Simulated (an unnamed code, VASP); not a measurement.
# One calculation of Hf, two programs

The input INCAR:

```
SYSTEM = Hf
PREC = Accurate
ENCUT = 400
EDIFF = 1E-8
ISMEAR = -1
SIGMA = 0.03
LREAL = .False.
LASPH = .True.
NELM = 120
ALGO = Normal
ISIF = 2
LWAVE = .False.
LCHARG = .False.
GGA = PE
LEFG = .True.
NBANDS = 11
GGA_COMPAT = .False.
```

The input KPOINTS:

```
Automatic mesh
0
Gamma
  13 13 13
  0 0 0
```

The input POSCAR:

```
Hf
1.0
    0.0000000000      2.2051002222      2.2051002222
    2.2051002222      0.0000000000      2.2051002222
    2.2051002222      2.2051002222      0.0000000000
Hf
1
Direct
    0.0000000000      0.0000000000      0.0000000000
```

Input for the unnamed code:

```yaml
crystal:
  lattice:
    - [0.0, 2.2051002222, 2.2051002222]
    - [2.2051002222, 0.0, 2.2051002222]
    - [2.2051002222, 2.2051002222, 0.0]
  atoms:
    - { symbol: Hf, position: [0.0, 0.0, 0.0] }
kpoints:
  mp_grid: { grid: [13, 13, 13] }
scf:
  occupations: { method: fermi_dirac, width: 0.03 }
hamiltonian:
  xc: pbe
  pseudopotentials: { kind: paw }
output:
  forces: true
  stress: true
  eigenvalues: true
  efg: { contact_densities: true }
```

Change from the starting cell: volume scaled by 0.98, PAW files.

Alike in both runs: task electric field gradients; functional PBE; k mesh 13 × 13 × 13; occupations fermi-dirac, width 0.03 eV; no spin polarisation.

```csv
,VASP,unnamed code
version,VASP 6.6.1,unnamed code
potentials or method,"VASP PAW PBE potentials, release 64 (Hf_pv)","PAW with the unnamed code's default frozen-core files, scalar-relativistic"
plane-wave cutoff (eV),400,420
valence electrons in the cell,10,26
```

|  | VASP | unnamed code | unnamed code less VASP |
| --- | --- | --- | --- |
| pressure (GPa) | 5.2 | 5.7 | +0.50 |

VASP's potentials hold 10 valence electrons a cell and the unnamed code's 26, so a difference there can come from the potentials and not from the codes.

Spin-orbit coupling is off throughout.
